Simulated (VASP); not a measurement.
# ZrTi3N4 (Pm-3m) in VASP: relaxation of cell and atoms with PBE

Aim: the relaxation of cell and atoms of ZrTi3N4 with PBE.

All numbers are computed with VASP 6.6.1; they aren't measurements. Logs are shortened: lines on timing, memory, paths and dates and some standing lists are left out, and cuts for length are marked.

### 1 The cell of the first run

It takes space group Pm-3m (No. 221, cubic). Conventional cell: a = 4.356 Å, b = 4.356 Å, c = 4.356 Å, α = 90.00°, β = 90.00°, γ = 90.00°. Zr (site symmetry m-3m) has 6 N at 2.18 Å within 2.9 Å. Ti (site symmetry 4/mmm) has 6 N at 2.18 Å within 2.9 Å. Within 2.9 Å of N (site symmetry 4/mmm) lie 2 Zr at 2.18 Å and 4 Ti at 2.18 Å. N (site symmetry m-3m) has 6 Ti at 2.18 Å within 2.9 Å.

### 2 Relaxation of cell and atoms, PBE

The input, INCAR:

```
PREC = Accurate
ENCUT = 600
EDIFF = 1E-7
ISMEAR = 0
SIGMA = 0.1
LREAL = F
LASPH = T
NELM = 100
ALGO = Normal
ISIF = 3
LWAVE = F
LCHARG = F
GGA = PE
IBRION = 2
NSW = 100
EDIFFG = -0.01
```

The input, KPOINTS:

```
Automatic mesh
0
Gamma
  10 10 10
```

The input, POSCAR:

```
ZrTi3N4
1.0
    4.3562792000      0.0000000000      0.0000000000
    0.0000000000      4.3562792000      0.0000000000
    0.0000000000      0.0000000000      4.3562792000
Zr Ti N
1 3 4
Direct
    0.0000000000      0.0000000000      0.0000000000
    0.5000000000      0.5000000000      0.0000000000
    0.0000000000      0.5000000000      0.5000000000
    0.5000000000      0.0000000000      0.5000000000
    0.0000000000      0.0000000000      0.5000000000
    0.5000000000      0.0000000000      0.0000000000
    0.0000000000      0.5000000000      0.0000000000
    0.5000000000      0.5000000000      0.5000000000
```

Potentials or basis: VASP PAW PBE potentials, release 64 (Zr_sv, Ti_sv, N).

Run with:

```
$ cat potpaw_PBE.64/Zr_sv/POTCAR potpaw_PBE.64/Ti_sv/POTCAR potpaw_PBE.64/N/POTCAR > POTCAR
$ mpirun -np 1 vasp_std > vasp.out
```

OUTCAR:

```text
PREC = Accurate
   ENCUT = 600
   EDIFF = 1E-7
   ISMEAR = 0
   LREAL = F
   LASPH = T
   NELM = 100
   ISIF = 3
   GGA = PE
   IBRION = 2
   NSW = 100
   EDIFFG = -0.01

 ion  position               nearest neighbor table
   1  0.000  0.000  0.000-   5 2.18   6 2.18   7 2.18   5 2.18   7 2.18   6 2.18   3 3.08   4 3.08
                             2 3.08   2 3.08   3 3.08   3 3.08   3 3.08   2 3.08   4 3.08   4 3.08
   2  0.500  0.500  0.000-   6 2.18   7 2.18   8 2.18   8 2.18   6 2.18   7 2.18   1 3.08   1 3.08
                             1 3.08   1 3.08
   3  0.000  0.500  0.500-   5 2.18   7 2.18   8 2.18   7 2.18   5 2.18   8 2.18   1 3.08   1 3.08
                             1 3.08   1 3.08
   4  0.500  0.000  0.500-   5 2.18   6 2.18   8 2.18   6 2.18   8 2.18   5 2.18   1 3.08   1 3.08
                             1 3.08   1 3.08
   5  0.000  0.000  0.500-   1 2.18   3 2.18   4 2.18   1 2.18   3 2.18   4 2.18
   6  0.500  0.000  0.000-   1 2.18   2 2.18   4 2.18   4 2.18   2 2.18   1 2.18
   7  0.000  0.500  0.000-   1 2.18   2 2.18   3 2.18   3 2.18   1 2.18   2 2.18
   8  0.500  0.500  0.500-   2 2.18   3 2.18   4 2.18   2 2.18   4 2.18   3 2.18

  LATTYP: Found a simple cubic cell.
 ALAT       =     4.3562792000

  Lattice vectors:

 A1 = (   4.3562792000,   0.0000000000,   0.0000000000)
 A2 = (   0.0000000000,   4.3562792000,   0.0000000000)
 A3 = (   0.0000000000,   0.0000000000,   4.3562792000)

Analysis of symmetry for initial positions (statically):
=====================================================================
 Subroutine PRICEL returns:
 Original cell was already a primitive cell.

 Routine SETGRP: Setting up the symmetry group for a
 simple cubic supercell.

 Subroutine GETGRP returns: Found 48 space group operations
 (whereof 48 operations were pure point group operations)
 out of a pool of 48 trial point group operations.

The static configuration has the point symmetry O_h .

Analysis of symmetry for dynamics (positions and initial velocities):
=====================================================================
 Subroutine PRICEL returns:
 Original cell was already a primitive cell.

 Routine SETGRP: Setting up the symmetry group for a
 simple cubic supercell.

 Subroutine GETGRP returns: Found 48 space group operations
 (whereof 48 operations were pure point group operations)
 out of a pool of 48 trial point group operations.

The dynamic configuration has the point symmetry O_h .

 Subroutine INISYM returns: Found 48 space group operations
[... 118 lines left out ...]
   TEBEG  =    0.0;   TEEND  =   0.0 temperature during run
   PSTRESS=    0.0 pullay stress
   NELECT =      68.0000    total number of electrons
   NUPDOWN=      -1.0000    fix difference up-down
   EMIN   =  10.00;   EMAX   =-10.00  energy-range for DOS
   EFERMI =   0.00;   METHOD = LEGACY
   ISMEAR =     0;   SIGMA  =   0.10  broadening in eV -4-tet -1-fermi 0-gaus
   EFERMI_NEDOS =   21; number of points for ismear=-14 and -15
   IALGO  =     38    algorithm
   IMIX   =      4    mixing-type and parameters
     AMIX     =   0.40;   BMIX     =  1.00
     AMIX_MAG =   1.60;   BMIX_MAG =  1.00
  volume/ion in A,a.u.               =      10.33        69.74
  Fermi-wavevector in a.u.,A,eV,Ry     =   1.533894  2.898640 32.012218  2.352832
  Thomas-Fermi vector in A             =   2.640898
   LORBIT       =      0    0 simple, 1 ext, 2 COOP (PROOUT), +10 PAW based schemes
   GGA     = PE    functional components
   LHFCALC =     F    Hartree Fock is set to
   AEXX    =    0.0000 exact exchange contribution
   IVDW    =     0    specifies the selected vdW correction
   LEPSILON=     F    determine dielectric tensor
   LRPA    =     F    only Hartree local field effects (RPA)
 conjugate gradient relaxation of ions
 non-spin polarized calculation
 Gauss-broadening in eV      SIGMA  =   0.10
  energy-cutoff  :      600.00
  volume of cell :       82.67
 maximum number of plane-waves:      2800
 NGX is ok and might be reduce to    36

--------------------------------------- Ionic step        1  -------------------------------------------

 number of electron      68.0000013 magnetization

 Free energy of the ion-electron system (eV)
  ---------------------------------------------------
  ext. energy  EPLUGINS =         0.00000000
  ---------------------------------------------------
  free energy    TOTEN  =       -78.79255647 eV

  energy without entropy =      -78.77460274  energy(sigma->0) =      -78.78357961

------------------------ aborting loop because EDIFF is reached ----------------------------------------

  FORCE on cell =-STRESS in cart. coord.  units (eV):
  Direction    XX          YY          ZZ          XY          YZ          ZX
  --------------------------------------------------------------------------------------
  -------------------------------------------------------------------------------------
  Total        0.1306493      0.1306493      0.1306493     -0.0000000      0.0000000     -0.0000000
  in kB        2.5320409      2.5320409      2.5320409     -0.0000000      0.0000000     -0.0000000
  external PRESSURE =       2.5320409 kB  Pullay stress =       0.0000000 kB
[... 71 lines left out ...]
--------------------------------------- Ionic step        3  -------------------------------------------

 number of electron      68.0000013 magnetization

 Free energy of the ion-electron system (eV)
  ---------------------------------------------------
  ext. energy  EPLUGINS =         0.00000000
  ---------------------------------------------------
  free energy    TOTEN  =       -78.79262031 eV

  energy without entropy =      -78.77464620  energy(sigma->0) =      -78.78363325

 E-fermi :  11.3626     XC(G=0): -12.7655

 val. band max:       11.3457786753   @ k =   0.3000   0.2000   0.2000
 cond. band min:      11.3853513659   @ k =   0.2000   0.2000   0.1000
 fundamental gap:      0.0395726905
 Fermi energy:        11.3625748659

 k-point     1 :       0.0000    0.0000    0.0000
  band No.  band energies     occupation
      1     -46.5967      2.00000
      2     -46.5288      2.00000
      3     -46.5288      2.00000
      4     -37.6457      2.00000
      5     -23.0023      2.00000
      6     -23.0023      2.00000
[... 1021 lines left out ...]
     39      12.7621      0.00000
     40      13.0258      0.00000

 [... further k-points ...]

------------------------ aborting loop because EDIFF is reached ----------------------------------------

  FORCE on cell =-STRESS in cart. coord.  units (eV):
  Direction    XX          YY          ZZ          XY          YZ          ZX
  --------------------------------------------------------------------------------------
  -------------------------------------------------------------------------------------
  Total       -0.0011552     -0.0011552     -0.0011552     -0.0000000      0.0000000     -0.0000000
  in kB       -0.0223672     -0.0223672     -0.0223672     -0.0000000      0.0000000     -0.0000000
  external PRESSURE =      -0.0223672 kB  Pullay stress =       0.0000000 kB
[... 23 lines left out ...]
  FREE ENERGIE OF THE ION-ELECTRON SYSTEM (eV)
  ---------------------------------------------------
  free  energy   TOTEN  =       -78.7926203092 eV

  energy  without entropy=      -78.7746461965  energy(sigma->0) =      -78.78363325

 reached required accuracy - stopping structural energy minimisation
```

Wall time 8.8 min (1 thread of Intel Xeon Platinum 8488C (Sapphire Rapids), shared host); peak memory 0.34 GiB.

Results:

| Property | Result |
| --- | --- |
| Free energy | -78.7926 eV |
| Relaxed volume | 10.34 Å³/atom |
| Relaxed cell | a = 4.358 Å, b = 4.358 Å, c = 4.358 Å, α = 90.00°, β = 90.00°, γ = 90.00° |
| Space group after relaxing (to 0.1 Å) | Pm-3m (No. 221) |
| Energy gained by relaxing | 0.0 meV/atom |
| Ionic steps | 3 |
| Pressure after relaxing | 0.0 GPa |
| Band gap on the k mesh | zero (bands 34 and 35 overlap by 3.74 eV) |

Final structure:
```xyz
8
Lattice="4.3577 0.0000 0.0000 0.0000 4.3577 0.0000 0.0000 0.0000 4.3577" Properties=species:S:1:pos:R:3 pbc="T T T"
Zr    0.0000    0.0000    0.0000
Ti    2.1788    2.1788    0.0000
Ti    0.0000    2.1788    2.1788
Ti    2.1788    0.0000    2.1788
N     0.0000    0.0000    2.1788
N     2.1788    0.0000    0.0000
N     0.0000    2.1788    0.0000
N     2.1788    2.1788    2.1788
```

The gap in the log of VASP goes by the Fermi energy; the results here count the filled bands.